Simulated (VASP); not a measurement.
# SrTeO (I4mm) in VASP: further runs

SrTeO is run at these levels: LDA; tasks: single point, relaxation of cell and atoms.

Everything below comes from runs of VASP 6.6.1. Logs are shortened: lines on timing, memory, paths and dates and some standing lists are left out, and cuts for length are marked.

**1. The cell of the first run**

The structure is tetragonal, space group I4mm (No. 107). Conventional cell: a = 4.630 Å, b = 4.630 Å, c = 9.085 Å, α = 90.00°, β = 90.00°, γ = 90.00°. Within 2.8 Å of Sr (site symmetry 4mm) lie 1 O at 2.14 Å. Te (site symmetry 4mm) has 1 O at 1.95 Å within 2.6 Å. Within 2.6 Å of O (site symmetry 4mm) lie 1 Te at 1.95 Å and 1 Sr at 2.14 Å.

**2. Single point, LDA**

Contents of INCAR:

```
SYSTEM = SrTeO
ALGO = Normal
EDIFF = 1E-7
ENCUT = 520
GGA = CA
ISIF = 2
ISMEAR = 0
LASPH = .True.
LCHARG = .False.
LREAL = .False.
LWAVE = .False.
NBANDS = 18
NELM = 100
PREC = Accurate
SIGMA = 0.1
```

Contents of KPOINTS:

```
k-points
0
Gamma
  8 8 8
  0 0 0
```

Contents of POSCAR:

```
SrTeO
1.0
   -2.3150316204      2.3150316204      4.5424339489
    2.3150316204     -2.3150316204      4.5424339489
    2.3150316204      2.3150316204     -4.5424339489
Sr Te O
1 1 1
Direct
   -0.1048290151     -0.1048290151      0.0000000000
    0.4452125867      0.4452125867      0.0000000000
    0.6596164284      0.6596164284      0.0000000000
```

Potentials or basis: VASP PAW LDA potentials, release 64 (Sr_sv, Te, O).

Started as:

```
$ cat potpaw_LDA.64/Sr_sv/POTCAR potpaw_LDA.64/Te/POTCAR potpaw_LDA.64/O/POTCAR > POTCAR
$ mpirun -np 1 vasp_std > vasp.out
```

OUTCAR:

```text
SYSTEM = SrTeO
   EDIFF = 1E-7
   ENCUT = 520
   GGA = CA
   ISIF = 2
   ISMEAR = 0
   LASPH = .True.
   LREAL = .False.
   NELM = 100
   PREC = Accurate

 ion  position               nearest neighbor table
   1  0.895  0.895  0.000-   3 2.14   2 3.31   2 3.31   2 3.31   2 3.31   2 4.09
   2  0.445  0.445  0.000-   3 1.95   1 3.31   1 3.31   1 3.31   1 3.31   1 4.09
   3  0.660  0.660  0.000-   2 1.95   1 2.14

  LATTYP: Found a body centered tetragonal cell.
 ALAT       =     4.6300632408
 C/A-ratio  =     1.9621476911

  Lattice vectors:

 A1 = (  -2.3150316204,   2.3150316204,   4.5424339489)
 A2 = (   2.3150316204,  -2.3150316204,   4.5424339489)
 A3 = (   2.3150316204,   2.3150316204,  -4.5424339489)

Analysis of symmetry for initial positions (statically):
=====================================================================
 Subroutine PRICEL returns:
 Original cell was already a primitive cell.

 Routine SETGRP: Setting up the symmetry group for a
 body centered tetragonal supercell.

 Subroutine GETGRP returns: Found  8 space group operations
 (whereof  8 operations were pure point group operations)
 out of a pool of 16 trial point group operations.

The static configuration has the point symmetry C_4v.

Analysis of symmetry for dynamics (positions and initial velocities):
=====================================================================
 Subroutine PRICEL returns:
 Original cell was already a primitive cell.

 Routine SETGRP: Setting up the symmetry group for a
 body centered tetragonal supercell.

 Subroutine GETGRP returns: Found  8 space group operations
 (whereof  8 operations were pure point group operations)
 out of a pool of 16 trial point group operations.

The dynamic configuration has the point symmetry C_4v.

 Subroutine INISYM returns: Found  8 space group operations
 (whereof  8 operations are pure point group operations),
 and found     1 'primitive' translations

----------------------------------------------------------------------------------------

                                     Primitive cell

  volume of cell :      97.3784

  direct lattice vectors                    reciprocal lattice vectors
    -2.315031620  2.315031620  4.542433949     0.000000000  0.215979771  0.110073147
     2.315031620 -2.315031620  4.542433949     0.215979771  0.000000000  0.110073147
[... 86 lines left out ...]
   NELM   =    100;   NELMIN=  2; NELMDL= -5     # of ELM steps
   EDIFF  = 0.1E-06   stopping-criterion for ELM
   LREAL  =      F    real-space projection
   EDIFFG = 0.1E-05   stopping-criterion for IOM
   NSW    =      0    number of steps for IOM
   IBRION =     -1    ionic relax: 0-MD 1-quasi-New 2-CG
   NFREE  =      0    steps in history (QN), initial steepest desc. (CG)
   ISIF   =      2    stress and relaxation
   ISYM   =      2    0-nonsym 1-usesym 2-fastsym
   POTIM  = 0.5000    time-step for ionic-motion
   TEBEG  =    0.0;   TEEND  =   0.0 temperature during run
   PSTRESS=    0.0 pullay stress
   NELECT =      22.0000    total number of electrons
   NUPDOWN=      -1.0000    fix difference up-down
   EMIN   =  10.00;   EMAX   =-10.00  energy-range for DOS
   EFERMI =   0.00;   METHOD = LEGACY
   ISMEAR =     0;   SIGMA  =   0.10  broadening in eV -4-tet -1-fermi 0-gaus
   EFERMI_NEDOS =   21; number of points for ismear=-14 and -15
   IALGO  =     38    algorithm
   IMIX   =      4    mixing-type and parameters
     AMIX     =   0.40;   BMIX     =  1.00
     AMIX_MAG =   1.60;   BMIX_MAG =  1.00
  volume/ion in A,a.u.               =      32.46       219.05
  Fermi-wavevector in a.u.,A,eV,Ry     =   0.997076  1.884200 13.526374  0.994160
  Thomas-Fermi vector in A             =   2.129208
   LORBIT       =      0    0 simple, 1 ext, 2 COOP (PROOUT), +10 PAW based schemes
   GGA     = CA    functional components
   LHFCALC =     F    Hartree Fock is set to
   AEXX    =    0.0000 exact exchange contribution
   IVDW    =     0    specifies the selected vdW correction
   LEPSILON=     F    determine dielectric tensor
   LRPA    =     F    only Hartree local field effects (RPA)
 non-spin polarized calculation
 Gauss-broadening in eV      SIGMA  =   0.10
  energy-cutoff  :      520.00
  volume of cell :       97.38
 maximum number of plane-waves:      2641
 NGX is ok and might be reduce to    42
   NGX = 21   NGY = 21   NGZ = 21

 number of electron      22.0000003 magnetization

 Free energy of the ion-electron system (eV)
  ---------------------------------------------------
  ext. energy  EPLUGINS =         0.00000000
  ---------------------------------------------------
  free energy    TOTEN  =       -15.30564000 eV

  energy without entropy =      -15.30564000  energy(sigma->0) =      -15.30564000

 E-fermi :   2.2109     XC(G=0):  -8.0812

 val. band max:        1.7510059571   @ k =   0.5000   0.5000   0.5000
 cond. band min:       2.6624650494   @ k =  -0.3750  -0.3750   0.3750
 fundamental gap:      0.9114590923
 Fermi energy:         2.2108978190

 k-point     1 :       0.0000    0.0000    0.0000
  band No.  band energies     occupation
      1     -32.4658      2.00000
      2     -16.4969      2.00000
      3     -14.6178      2.00000
      4     -14.6178      2.00000
      5     -14.1497      2.00000
      6      -8.2870      2.00000
[... 481 lines left out ...]
      5     -14.0226      2.00000
      6      -8.1196      2.00000
[... 10 lines left out ...]
     17       7.7650      0.00000
     18       8.2826      0.00000

 [... further k-points ...]

------------------------ aborting loop because EDIFF is reached ----------------------------------------

  FORCE on cell =-STRESS in cart. coord.  units (eV):
  Direction    XX          YY          ZZ          XY          YZ          ZX
  --------------------------------------------------------------------------------------
  -------------------------------------------------------------------------------------
  Total        0.0290225      0.0290225      0.3707832      0.0000000     -0.0000000      0.0000000
  in kB        0.4775110      0.4775110      6.1005385      0.0000000     -0.0000000      0.0000000
  external PRESSURE =       2.3518535 kB  Pullay stress =       0.0000000 kB

 VOLUME and BASIS-vectors are now :
 -----------------------------------------------------------------------------
  energy-cutoff  :      520.00
  volume of cell :       97.38
      direct lattice vectors                 reciprocal lattice vectors
    -2.315031620  2.315031620  4.542433949     0.000000000  0.215979771  0.110073147
     2.315031620 -2.315031620  4.542433949     0.215979771  0.000000000  0.110073147
     2.315031620  2.315031620 -4.542433949     0.215979771  0.215979771  0.000000000

 POSITION                                       TOTAL-FORCE (eV/Angst)
 -----------------------------------------------------------------------------------
      0.00000      0.00000      8.13251        -0.000000     -0.000000      0.138887
      0.00000      0.00000      4.04470         0.000000      0.000000     -0.028063
      0.00000      0.00000      5.99253         0.000000      0.000000     -0.110824
 -----------------------------------------------------------------------------------
    total drift:                                0.000001      0.000001      0.000366

  FREE ENERGIE OF THE ION-ELECTRON SYSTEM (eV)
  ---------------------------------------------------
  free  energy   TOTEN  =       -15.3056399976 eV

  energy  without entropy=      -15.3056399976  energy(sigma->0) =      -15.30564000
```

stdout:

```text
POSCAR found type information on POSCAR SrTeO
 POSCAR found :  3 types and       3 ions
 scaLAPACK will be used
 LDA part: xc-table for (Slater(with rela. corr.)+CA(PZ))
 , standard interpolation
 POSCAR, INCAR and KPOINTS ok, starting setup
 FFT: planning ... GRIDC
 FFT: planning ... GRID_SOFT
 FFT: planning ... GRID
 WAVECAR not read
 entering main loop
```

Wall time 2.5 min (1 thread of Intel Xeon Platinum 8259CL at 2.50GHz (Skylake/Cascade Lake), shared host); peak memory 0.29 GiB.

What came out:

| Item | Value |
| --- | --- |
| Free energy | -15.3056 eV |
| Pressure | 0.2 GPa |
| Largest force | 0.139 eV/Å |
| Band gap on the k mesh | 0.91 eV (least direct gap 0.92 eV) |

Forces in eV/Å, atoms in the order of the input:
```
Sr   0.000  0.000  0.139
Te   0.000  0.000 -0.028
O    0.000  0.000 -0.111
```

Levels at points of the mesh, in eV from the valence-band top:
```csv
k point,band 7,band 8,band 9,band 10,band 11,band 12,band 13,band 14,band 15,band 16
"(0.00, 0.00, 0.00)",-4.36,-2.96,-2.96,-0.10,-0.10,2.08,2.31,2.81,4.23,5.01
"(0.50, 0.00, 0.00)",-4.13,-3.75,-3.04,-1.43,-0.59,1.61,3.77,5.19,5.21,5.68
"(0.50, 0.50, 0.00)",-4.18,-3.44,-3.36,-0.98,-0.65,2.63,3.78,4.15,4.43,5.48
"(0.50, 0.50, 0.50)",-4.26,-2.94,-2.94,0.00,0.00,0.96,1.93,3.83,4.39,5.53
```

Caveat: spin-orbit coupling is left out, which moves the levels of the heavy elements. A k mesh can miss the band edges.

**3. Relaxation of cell and atoms, LDA**

This run uses another cell than the first one, of 20.62 Å³/atom.

Contents of INCAR:

```
PREC     = Accurate       # precision mode
ENCUT    = 600            # plane-wave cutoff, eV
EDIFF    = 1E-7           # SCF threshold, eV
ISMEAR   = 0              # smearing method
SIGMA    = 0.1            # smearing width, eV
LREAL    = F              # projectors in reciprocal space
LASPH    = T              # aspherical terms in the spheres
NELM     = 100            # most SCF steps
ALGO     = Normal         # electronic algorithm
ISIF     = 3              # what is computed and relaxed
LWAVE    = F              # write WAVECAR
LCHARG   = F              # write CHGCAR
IBRION   = 2              # ionic algorithm
NSW      = 100            # ionic steps
EDIFFG   = -0.05          # ionic threshold
```

Contents of KPOINTS:

```
Automatic mesh
0
Gamma
  8 8 8
```

Contents of POSCAR:

```
SrTeO
1.0
   -2.0312406015      2.0312406015      3.7477819549
    2.0312406015     -2.0312406015      3.7477819549
    2.0312406015      2.0312406015     -3.7477819549
Sr Te O
1 1 1
Direct
    0.0000000000      0.0000000000      0.0000000000
    0.3970000000      0.3970000000      0.0000000000
    0.6030000000      0.6030000000      0.0000000000
```

Potentials or basis: VASP PAW LDA potentials, release 64 (Sr_sv, Te, O).

Started as:

```
$ cat potpaw_LDA.64/Sr_sv/POTCAR potpaw_LDA.64/Te/POTCAR potpaw_LDA.64/O/POTCAR > POTCAR
$ mpirun -np 1 vasp_std > vasp.out
```

OUTCAR:

```text
PREC = Accurate
   ENCUT = 600
   EDIFF = 1E-7
   ISMEAR = 0
   LREAL = F
   LASPH = T
   NELM = 100
   ISIF = 3
   IBRION = 2
   NSW = 100
   EDIFFG = -0.05

 ion  position               nearest neighbor table
   1  0.000  0.000  0.000-   3 2.97   3 2.97   3 2.97   2 2.97   3 2.97   2 2.97   2 2.97   2 2.97
                             2 2.98   3 2.98
   2  0.397  0.397  0.000-   3 1.54   1 2.97   1 2.97   1 2.97   1 2.97   1 2.98
   3  0.603  0.603  0.000-   2 1.54   1 2.97   1 2.97   1 2.97   1 2.97   1 2.98

  LATTYP: Found a body centered tetragonal cell.
 ALAT       =     4.0624812030
 C/A-ratio  =     1.8450704225

  Lattice vectors:

 A1 = (  -2.0312406015,   2.0312406015,   3.7477819549)
 A2 = (   2.0312406015,  -2.0312406015,   3.7477819549)
 A3 = (   2.0312406015,   2.0312406015,  -3.7477819549)

Analysis of symmetry for initial positions (statically):
=====================================================================
[... 1158 lines left out ...]
     10       2.7462      2.00000
     11       4.2248      2.00000
     12       5.0269      0.00672
     13       7.8379      0.00000
     14       8.7339      0.00000
     15       9.7361      0.00000

 [... further k-points ...]

[... ionic steps 4 to 20 ...]

--------------------------------------- Ionic step       21  -------------------------------------------

 number of electron      22.0000002 magnetization

------------------------ aborting loop because EDIFF is reached ----------------------------------------
[... 69 lines left out ...]
--------------------------------------- Ionic step       23  -------------------------------------------

 number of electron      22.0000002 magnetization

 Free energy of the ion-electron system (eV)
  ---------------------------------------------------
  ext. energy  EPLUGINS =         0.00000000
  ---------------------------------------------------
  free energy    TOTEN  =       -13.76675857 eV

  energy without entropy =      -13.75765106  energy(sigma->0) =      -13.76220482

 E-fermi :   4.5444     XC(G=0):  -9.6571

 val. band max:        4.5407363931   @ k =  -0.3750   0.3750   0.0000
 cond. band min:       4.5510584922   @ k =   0.5000   0.5000   0.3750
 fundamental gap:      0.0103220990
 Fermi energy:         4.5443647321
[... 462 lines left out ...]
  FREE ENERGIE OF THE ION-ELECTRON SYSTEM (eV)
  ---------------------------------------------------
  free  energy   TOTEN  =       -13.7667585741 eV

  energy  without entropy=      -13.7576510560  energy(sigma->0) =      -13.76220482

 reached required accuracy - stopping structural energy minimisation
```

It took 24 min on 1 thread of Intel Xeon Platinum 8259CL at 2.50GHz (Skylake/Cascade Lake), shared host; peak memory 0.26 GiB.

Results:

```yaml
Free_energy: -13.7668 eV
Relaxed_volume: 23.96 Å³/atom
Relaxed_cell: a = 5.577 Å, b = 5.577 Å, c = 5.577 Å, α = 139.71°, β = 139.71°, γ = 58.29°
Space_group_after_relaxing_to_0.1_Å: I4mm (No. 107)
Energy_gained_by_relaxing: 1080.8 meV/atom
Ionic_steps: 23
Pressure_after_relaxing: 0.3 GPa
Largest_force_after_relaxing: 0.034 eV/Å
Band_gap_on_the_k_mesh: zero (bands 11 and 12 overlap by 1.86 eV)
```

Forces in eV/Å, atoms in the order of the input:
```
Sr   0.000  0.000  0.011
Te   0.000  0.000  0.024
O    0.000  0.000 -0.034
```

The path:
```tsv
step	energy change (eV)	largest force (eV/Å)	pressure (GPa)	volume (Å³)
1	0.0000	25.8999	43.06	61.85
2	0.9557	2.9665	-10.91	117.92
3	0.0808	2.8635	-10.60	110.95
4	-0.5509	2.8110	-10.21	105.53
5	-2.2286	2.7370	-5.66	82.66
6	-2.2893	2.6303	-4.16	79.00
7	-2.2963	2.6008	-3.72	78.07
8	-2.7703	0.8546	-3.90	72.77
9	-2.7727	0.9570	-3.75	72.43
10	-2.8838	1.0673	1.53	66.34
11	-2.8838	1.0677	1.61	66.27
12	-2.9608	0.7643	2.09	66.23
13	-2.9931	1.0659	3.00	66.18
14	-3.0329	1.1213	2.43	66.86
15	-3.1185	1.2818	0.93	68.92
16	-3.1169	1.4121	-1.16	73.10
17	-3.1488	1.3885	-0.15	70.94
18	-3.1994	0.9318	-0.24	71.06
19	-3.2334	0.2597	-0.04	71.24
20	-3.2340	0.1936	0.01	71.27
21	-3.2403	0.0083	0.53	71.30
22	-3.2406	0.0562	0.68	71.30
23	-3.2424	0.0344	0.26	71.89
```

Final structure:
```
CELL_PARAMETERS angstrom
-1.92079 1.92079 4.87115
1.92079 -1.92079 4.87115
1.92079 1.92079 -4.87115
ATOMIC_POSITIONS crystal
Sr 0.97164 0.97164 0.00000
Te 0.28802 0.28802 0.00000
O 0.74033 0.74033 0.00000
```

Caveat: the volume moved by over 15 % at a fixed basis, so the end points are rough; spin-orbit coupling is left out, which moves the levels of the heavy elements; the relaxation stopped at a loose force limit of 0.05 eV/Å, so its end isn't a converged minimum.
